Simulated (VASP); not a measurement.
# LiAl16O24 (a cell with a defect) in VASP: single point with PBE+D3(BJ)

Aim: the single point of LiAl16O24 (a cell with a defect) with PBE+D3(BJ).

All numbers are computed with VASP 6.6.1; they aren't measurements. Logs are shortened: lines on timing, memory, paths and dates and some standing lists are left out, and cuts for length are marked.

### 1 The cell of the first run

The cell holds a defect, 41 atoms: a = 6.978 Å, b = 6.978 Å, c = 6.978 Å, α = 85.74°, β = 85.74°, γ = 85.74°.

### 2 Single point, PBE+D3(BJ)

File INCAR:

```
SYSTEM = LiAl16O24
  PREC = Accurate
  ENCUT = 650
  EDIFF = 1E-6
  ISMEAR = -1
  SIGMA = 0.02
  LREAL = Auto
  LASPH = .True.
  NELM = 120
  ALGO = Normal
  ISIF = 2
  LWAVE = .False.
  LCHARG = .True.
  GGA = PE
  IVDW = 12
  LELF = .True.
  LVHAR = .True.
  NELECT = 194.0
  NBANDS = 124
  GGA_COMPAT = .False.
```

File KPOINTS:

```
Automatic mesh
0
Gamma
  1 1 1
  0 0 0
```

File POSCAR:

```
LiAl16O24
1.0
   -4.7474000000     -2.7409130000      4.3180670000
    4.7474000000     -2.7409130000      4.3180670000
    0.0000000000      5.4818250000      4.3180670000
Al O Li
16 24 1
Direct
    0.3581376083      0.3537351985      0.3519596905
    0.1393301214      0.1587091499      0.1331490358
    0.6414532323      0.6329854394      0.6512841112
    0.8648856586      0.8617681627      0.8845608726
    0.8379093366      0.8151600422      0.3433563367
    0.6118926251      0.6407083979      0.1322315885
    0.1715315927      0.1648963818      0.6634870338
    0.3769060828      0.3600126254      0.8580773861
    0.8667973023      0.3723371768      0.8682436602
    0.6607538402      0.1366985678      0.6589863179
    0.1559966529      0.6131310844      0.1186306046
    0.3451132254      0.8796373860      0.3594304584
    0.3755262260      0.8584010627      0.8589999401
    0.1456855733      0.6513518327      0.6426345583
    0.6267365434      0.1319604555      0.1706771864
    0.8260724350      0.3533294599      0.3517693444
    0.6013623650      0.3779137405      0.7461950369
    0.7481474410      0.5929888279      0.4039964490
    0.4220810282      0.7747161548      0.6051665198
    0.3795561324      0.5814139915      0.2344721886
    0.2714345481      0.3947020208      0.5864146305
    0.5997552723      0.2313852171      0.4048986920
    0.0748035403      0.9251005449      0.7569468390
    0.2511725086      0.1062932062      0.4274456818
    0.9162697906      0.2514427274      0.6232045753
    0.9203340968      0.0919227559      0.2264223989
    0.7500944696      0.9045158371      0.5702741149
    0.0879035562      0.7094648318      0.3849662075
    0.0790616067      0.3869564544      0.2431881648
    0.2708417119      0.6049614406      0.8590935038
    0.9080644094      0.7180235449      0.0921345744
    0.9211479149      0.5950957601      0.7353193508
    0.7566631737      0.4144758711      0.0903513397
    0.1014890914      0.3040420677      0.9097564453
    0.5844760083      0.8962677258      0.2466495648
    0.7283982354      0.1026241275      0.9282602049
    0.3930029835      0.2521048076      0.0995077973
    0.4099096551      0.1108617552      0.7481065391
    0.2595769414      0.9172843180      0.1057265281
    0.6059920285      0.7392860420      0.8890087064
   -0.0268999674      1.0175032850      0.5062470092
```

Potentials or basis: VASP PAW PBE potentials, release 64 (Al, O, Li_sv).

Run with:

```sh
cat potpaw_PBE.64/Al/POTCAR potpaw_PBE.64/O/POTCAR potpaw_PBE.64/Li_sv/POTCAR > POTCAR
mpirun -np 1 vasp_gam > vasp.out
```

OUTCAR:

```text
SYSTEM = LiAl16O24
   PREC = Accurate
   ENCUT = 650
   EDIFF = 1E-6
   ISMEAR = -1
   LREAL = Auto
   LASPH = .True.
   NELM = 120
   ISIF = 2
   GGA = PE
   IVDW = 12
   NELECT = 194.0
 IVDW          = 12

 ion  position               nearest neighbor table
   1  0.358  0.354  0.352-  21 1.74  20 1.74  22 1.88  37 1.94  24 1.95  29 2.13  15 2.65  11 2.73
                             2 2.73   7 2.75   6 3.03  14 3.22  16 3.27  12 3.31  10 3.33
   2  0.139  0.159  0.133-  26 1.70  34 1.82  29 1.83  39 1.84  37 1.92  24 2.25   1 2.73  12 2.80
                             8 2.81  16 2.88  41 2.90   9 2.99  11 3.18  13 3.22   7 3.27
   3  0.641  0.633  0.651-  19 1.80  40 1.86  18 1.86  17 1.89  32 2.07  27 2.12  13 2.74   5 2.74
                             9 2.76   4 2.96   8 2.97  16 3.11  12 3.31   6 3.35
   4  0.865  0.862  0.885-  23 1.73  31 1.73  36 1.90  40 2.05  32 2.20  27 2.38  10 2.77   6 2.84
                            41 2.85  14 2.88   3 2.96  11 3.06  15 3.15   5 3.19   7 3.34
   5  0.838  0.815  0.343-  18 1.73  27 1.79  28 1.88  31 1.94  35 1.97  26 2.14  41 2.18   6 2.65
                             3 2.74  15 2.81  11 2.95   4 3.19  14 3.20  16 3.23
   6  0.612  0.641  0.132-  40 1.79  20 1.79  33 1.84  35 2.00  31 2.17  18 2.18   5 2.65   4 2.84
                            16 2.84  12 2.87  13 2.89   1 3.03   9 3.10  11 3.21   3 3.35
   7  0.172  0.165  0.663-  24 1.77  38 1.81  21 1.82  25 1.87  23 1.90  34 2.05  41 2.19   8 2.57
                             1 2.75  13 2.80   9 2.84  12 3.13   2 3.27   4 3.34
   8  0.377  0.360  0.858-  17 1.71  37 1.80  30 1.81  38 1.94  34 1.99  21 2.08   7 2.57  10 2.78
                             2 2.81  14 2.90  11 2.91   3 2.97  15 3.16
   9  0.867  0.372  0.868-  34 1.71  33 1.71  32 1.80  25 1.96  17 2.09  36 2.18   3 2.76  10 2.82
                             7 2.84   2 2.99  15 3.07   6 3.10  14 3.12  16 3.36
  10  0.661  0.137  0.659-  27 1.83  38 1.83  17 1.84  22 1.91  36 1.96  25 2.00  41 2.47  16 2.76
                             4 2.77   8 2.78   9 2.82  13 3.07   1 3.33
  11  0.156  0.613  0.119-  20 1.80  29 1.84  31 1.84  30 1.93  28 2.03  39 2.29   1 2.73  13 2.84
                             8 2.91   5 2.95  12 3.03   4 3.06   2 3.18   6 3.21  16 3.30  14 3.32
  12  0.345  0.880  0.359-  24 1.75  35 1.80  39 1.90  19 1.91  28 2.21  20 2.31   2 2.80  14 2.80
                            41 2.85   6 2.87  15 2.91  11 3.03   7 3.13   3 3.31   1 3.31
  13  0.376  0.858  0.859-  40 1.77  38 1.90  19 1.90  39 1.91  30 1.96  23 2.27   3 2.74   7 2.80
                            14 2.82  11 2.84   6 2.89  10 3.07   2 3.22
  14  0.146  0.651  0.643-  32 1.71  30 1.80  28 1.88  21 1.99  23 2.13  19 2.16  12 2.80  13 2.82
                            41 2.87   4 2.88   8 2.90   9 3.12   5 3.20   1 3.22  11 3.32
  15  0.627  0.132  0.171-  35 1.73  36 1.81  22 1.81  37 1.86  26 2.11  33 2.25  16 2.61   1 2.65
                             5 2.81  12 2.91   9 3.07   4 3.15   8 3.16
  16  0.826  0.353  0.352-  18 1.78  22 1.85  29 1.89  33 1.93  25 2.10  26 2.12  15 2.61  41 2.67
                            10 2.76   6 2.84   2 2.88   3 3.11   5 3.23   1 3.27  11 3.30   9 3.36
  17  0.601  0.378  0.746-   8 1.71  10 1.84   3 1.89   9 2.09
  18  0.748  0.593  0.404-   5 1.73  16 1.78   3 1.86   6 2.18
  19  0.422  0.775  0.605-   3 1.80  13 1.90  12 1.91  14 2.16
  20  0.380  0.581  0.234-   1 1.74   6 1.79  11 1.80  12 2.31
  21  0.271  0.395  0.586-   1 1.74   7 1.82  14 1.99   8 2.08
[... 235 lines left out ...]
  Thomas-Fermi vector in A             =   2.488244
   LORBIT       =      0    0 simple, 1 ext, 2 COOP (PROOUT), +10 PAW based schemes
   GGA     = PE    functional components
   LHFCALC =     F    Hartree Fock is set to
   AEXX    =    0.0000 exact exchange contribution
   IVDW    =    12    specifies the selected vdW correction
   LEPSILON=     F    determine dielectric tensor
   LRPA    =     F    only Hartree local field effects (RPA)
 non-spin polarized calculation
  energy-cutoff  :      650.00
  volume of cell :      337.13
 maximum number of plane-waves:      6360
 NGX is ok and might be reduce to    60

 number of electron     194.0000005 magnetization

 Free energy of the ion-electron system (eV)
  ---------------------------------------------------
  ext. energy  EPLUGINS =         0.00000000
  ---------------------------------------------------
  free energy    TOTEN  =      -301.26626301 eV

  energy without entropy =     -301.26626301  energy(sigma->0) =     -301.26626301

 E-fermi :   7.6629     XC(G=0): -11.7788

 val. band max:        7.0660784205   @ k =   0.0000   0.0000   0.0000
 cond. band min:      12.1549493449   @ k =   0.0000   0.0000   0.0000
 fundamental gap:      5.0888709244
 Fermi energy:         7.6628719277

 k-point     1 :       0.0000    0.0000    0.0000
  band No.  band energies     occupation
      1     -36.4321      2.00000
      2     -13.0572      2.00000
      3     -12.1077      2.00000
      4     -11.9893      2.00000
      5     -11.7920      2.00000
      6     -11.4365      2.00000
[... 101 lines left out ...]
    108      15.9333      0.00000
    109      16.0029      0.00000
 [bands above 109 left out]

------------------------ aborting loop because EDIFF is reached ----------------------------------------

 Edisp (eV)  -10.14538

 E8    (eV) :    -3.8442

  FORCE on cell =-STRESS in cart. coord.  units (eV):
  Direction    XX          YY          ZZ          XY          YZ          ZX
  --------------------------------------------------------------------------------------
  -------------------------------------------------------------------------------------
  Total      15.68308    17.78683    19.95637    -3.63866    -5.28588    -3.51753
  in kB      74.53330    84.53131    94.84197   -17.29259   -25.12097   -16.71692
  external pressure =       84.64 kB  Pullay stress =        0.00 kB

 VOLUME and BASIS-vectors are now :
 -----------------------------------------------------------------------------
  energy-cutoff  :      650.00
  volume of cell :      337.13
      direct lattice vectors                 reciprocal lattice vectors
    -4.747400000 -2.740913000  4.318067000    -0.105320807 -0.060806996  0.077195030
     4.747400000 -2.740913000  4.318067000     0.105320807 -0.060806996  0.077195030
     0.000000000  5.481825000  4.318067000     0.000000000  0.121613993  0.077195044

 POSITION                                       TOTAL-FORCE (eV/Angst)
 -----------------------------------------------------------------------------------
     -0.02090     -0.02180      4.59370         0.268489      1.699592     -1.657679
      0.09200     -0.08700      1.86190        -0.541445     -0.725836      1.061381
     -0.04020      0.07710      8.31540        -0.941023     -1.367882      0.766257
     -0.01480      0.11640     11.27540         1.194480     -0.047372     -1.672988
     -0.10800     -2.64870      8.62070        -0.619793     -2.482962      0.373924
      0.13680     -2.70840      5.97980        -1.751238      0.057688      1.507049
[... 33 lines left out ...]
      0.63280      1.18610      9.64780        -0.056516      0.636809      1.353513
     -4.53660      0.06000      6.46350        -0.493738     -0.651930      0.376064
 -----------------------------------------------------------------------------------
    total drift:                               -0.003536      0.041642     -0.002562

  FREE ENERGIE OF THE ION-ELECTRON SYSTEM (eV)
  ---------------------------------------------------
  free  energy   TOTEN  =      -311.4116389758 eV

  energy  without entropy=     -311.4116389758  energy(sigma->0) =     -311.41163898
```

OSZICAR:

```text
N       E                     dE             d eps       ncg     rms          rms(c)
DAV:   1     0.223006129116E+04    0.22301E+04   -0.13157E+05   248   0.193E+03
DAV:   2    -0.117177779613E+03   -0.23472E+04   -0.22324E+04   340   0.427E+02
DAV:   3    -0.330563914951E+03   -0.21339E+03   -0.21179E+03   296   0.137E+02
DAV:   4    -0.335854348340E+03   -0.52904E+01   -0.52684E+01   344   0.212E+01
DAV:   5    -0.336033913493E+03   -0.17957E+00   -0.17938E+00   360   0.304E+00    0.363E+01
DAV:   6    -0.301341713335E+03    0.34692E+02   -0.13809E+02   280   0.331E+01    0.128E+01
DAV:   7    -0.301281987820E+03    0.59726E-01   -0.42616E+00   304   0.619E+00    0.686E+00
DAV:   8    -0.301245228075E+03    0.36760E-01   -0.45852E-01   296   0.273E+00    0.209E+00
DAV:   9    -0.301261506858E+03   -0.16279E-01   -0.11070E-01   304   0.141E+00    0.556E-01
DAV:  10    -0.301266343886E+03   -0.48370E-02   -0.32193E-02   296   0.647E-01    0.386E-01
DAV:  11    -0.301265953686E+03    0.39020E-03   -0.47425E-03   304   0.313E-01    0.208E-01
DAV:  12    -0.301266254599E+03   -0.30091E-03   -0.14310E-03   280   0.127E-01    0.527E-02
DAV:  13    -0.301266258742E+03   -0.41434E-05   -0.17285E-04   296   0.595E-02    0.163E-02
DAV:  14    -0.301266263637E+03   -0.48947E-05   -0.64886E-05   296   0.266E-02    0.138E-02
DAV:  15    -0.301266262765E+03    0.87156E-06   -0.13539E-05   288   0.163E-02    0.430E-03
DAV:  16    -0.301266263011E+03   -0.24616E-06   -0.38371E-06   224   0.718E-03
   1 F= -.31141164E+03 E0= -.31141164E+03  d E =-.135584E-12
```

stdout:

```text
POSCAR found type information on POSCAR AlO Li
 POSCAR found :  3 types and      41 ions
 scaLAPACK will be used
 LDA part: xc-table for (Slater+PW92), standard interpolation
 POSCAR, INCAR and KPOINTS ok, starting setup
 FFT: planning ... GRIDC
 FFT: planning ... GRID_SOFT
 FFT: planning ... GRID
 WAVECAR not read
 entering main loop
 the old and the new charge density differ
 old charge density:   195.00000 new  194.00000
    0.363E+01
```

Run time: 2.6 min. Hardware: 1 thread of Intel Xeon 8481C, shared host; peak memory 0.45 GiB.

What came out:

```
Free energy                : -311.4116 eV
Largest force              : 4.986 eV/Å
Dispersion energy per atom : -0.247 eV
```

Forces on the atoms (eV/Å):
```
Al   0.268  1.700 -1.658
Al  -0.541 -0.726  1.061
Al  -0.941 -1.368  0.766
Al   1.194 -0.047 -1.673
Al  -0.620 -2.483  0.374
Al  -1.751  0.058  1.507
Al   1.592  0.756  0.777
Al   0.802  0.518 -2.303
Al   0.180 -0.863 -2.771
Al   0.472  0.300  0.281
Al   1.998  1.705  0.230
Al  -1.193  1.267 -1.529
Al   2.119 -0.442 -0.774
Al  -1.439 -1.859 -1.069
Al  -0.384 -3.391  0.193
Al  -2.315 -1.916  1.638
O    1.167 -2.769  3.274
O    0.621  2.299 -2.298
O    1.460 -1.152 -2.965
O   -0.920 -2.031  2.121
O    2.333 -0.078  1.977
O    0.540 -0.679  0.658
O   -1.835 -1.784  1.074
O   -0.629 -0.630 -2.211
O    0.346 -0.955 -2.619
O    1.176  4.517 -1.752
O    0.121  0.741  1.458
O    1.604  0.145  3.680
O    0.012  0.085  1.754
O    0.712  3.349  3.021
O    1.089 -0.230  1.062
O    2.539  1.772 -0.684
O    1.871  3.021 -0.510
O   -3.594 -0.201 -0.891
O   -1.911  0.272 -0.796
O   -2.625 -0.893 -1.318
O   -0.948  0.304  1.249
O   -1.333  2.650 -0.460
O   -0.687 -0.948 -1.608
O   -0.057  0.637  1.354
Li  -0.494 -0.652  0.376
```

Levels at points of the mesh, in eV from the Fermi level:
| k point | band 93 | band 94 | band 95 | band 96 | band 97 | band 98 | band 99 | band 100 | band 101 | band 102 |
| --- | --- | --- | --- | --- | --- | --- | --- | --- | --- | --- |
| (0.00, 0.00, 0.00) | -1.17 | -1.01 | -0.89 | -0.80 | -0.60 | 4.49 | 6.89 | 7.10 | 7.33 | 7.47 |

Caveat: the k points lie up to 0.91 Å⁻¹ apart, too coarse for converged energies, forces and pressures; the cell carries a net charge on a neutralising background, which shifts energy and pressure; the cell is charged against a uniform background, so pressure and absolute levels hang on convention; the atoms stand as in a frame of molecular dynamics.
